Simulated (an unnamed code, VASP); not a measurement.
# One calculation of Li2ClF, two programs

```
CELL_PARAMETERS angstrom
3.34315 0.00000 0.00000
0.00000 3.34315 0.00000
0.00000 0.00000 4.60128
ATOMIC_POSITIONS crystal
F 0.00000 0.00000 0.00000
Li 0.00000 0.00000 0.50000
Li 0.50000 0.50000 0.00000
Cl 0.50000 0.50000 0.50000
```

Alike in both runs: task single point; functional PBE-based screened hybrid with a share of 0.4 of exact exchange and HFSCREEN = 0.2078; k mesh 4 × 4 × 4; no spin polarisation.

|  | VASP | unnamed code |
| --- | --- | --- |
| version | VASP 6.6.1 | unnamed code |
| potentials or method | VASP PAW PBE potentials, release 64 (F, Li_sv, Cl) | plane waves |
| plane-wave cutoff (eV) | 520 | 420 |
| occupations | gaussian, width 0.01 eV | fixed |
| valence electrons in the cell | 20 | 20 |

VASP gave:

```
gap on the k mesh at the Fermi level (eV) : 8.94
```

Problem. Which values does the unnamed code return?

Solution. gap on the k mesh at the Fermi level (eV): 8.95.

VASP's potentials were made for PBE, not for PBE-based screened hybrid. The unnamed code's warnings: stress exchange threshold loose, stress scf threshold loose.

The k mesh is coarse, so the values compare programs but aren't converged. Noted on VASP's run: the cutoff is under 1.25 times that of the potentials, so the pressure is a little rough.

Cost of the runs:

|  | VASP | unnamed code |
| --- | --- | --- |
| wall time | not given | 6.6 s |
| run on | 1 core | 4 threads |
| processor | Intel Xeon Platinum 8559C (Emerald Rapids) | Intel Xeon 6975P-C (Granite Rapids) |
| launch command | `mpirun -np 1 vasp_std > vasp.out` | `dft run input.yaml --threads 4 --pin off --max-ram 3686MiB --backend cpu --events-out ev --progress --plain --runs-dir out` |

Each run was timed once on a shared host, so it is rough. A time includes anything else that the run computed. The unnamed code was a development build. These times show the scale of the cost.
